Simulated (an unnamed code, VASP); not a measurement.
# Two plane-wave programs on FeSi

```
Fe Si
1.0
     4.44801    0.00000    0.00000
     0.00000    4.44801    0.00000
     0.00000    0.00000    4.44801
Fe Si
4 4
Direct
  0.13600 0.13600 0.13600
  0.36400 0.86400 0.63600
  0.63600 0.36400 0.86400
  0.86400 0.63600 0.36400
  0.84072 0.84072 0.84072
  0.65928 0.15928 0.34072
  0.34072 0.65928 0.15928
  0.15928 0.34072 0.65928
```

Alike in both runs: functional PBE; k mesh 8 × 8 × 8; occupations gaussian, width 0.01 eV; no spin polarisation.

The unnamed code relaxed the structure, and its values are those at the end. VASP's run is a single point on that final structure, the one shown.

|  | VASP | unnamed code |
| --- | --- | --- |
| version | VASP 6.6.1 | unnamed code |
| potentials or method | VASP PAW PBE potentials, release 64 (Fe, Si) | scalar-relativistic, plane waves, PAW |
| plane-wave cutoff (eV) | 520 | 420 |
| valence electrons in the cell | 48 | 80 |

VASP gave:

| Item | Value |
| --- | --- |
| gap on the k mesh at the Fermi level (eV) | 0.16 |
| least direct gap on the mesh (eV) | 0.17 |
| pressure (GPa) | 0.2 |
| rms of the force components (eV/Å) | 0.014 |

Problem. What did the unnamed code give for the same quantities?

Solution. gap on the k mesh at the Fermi level (eV): 0.17; least direct gap on the mesh (eV): 0.18; pressure (GPa): 0.0; rms of the force components (eV/Å): 0.000.

VASP's potentials hold 48 valence electrons a cell and the unnamed code's 80, so a difference there can come from the potentials and not from the codes.

Run times:

- unnamed code: 93 s of wall time on 1 thread of an Arm Neoverse V2, started by `dft run input.yaml --threads 1 --pin off --max-ram 2560MiB --backend cpu --events-out ev --progress --plain --runs-dir out`.

Each run was timed once on a host shared with other jobs, which can slow it. The unnamed code's time covers its whole relaxation, of 5 steps. The unnamed code was a development build.
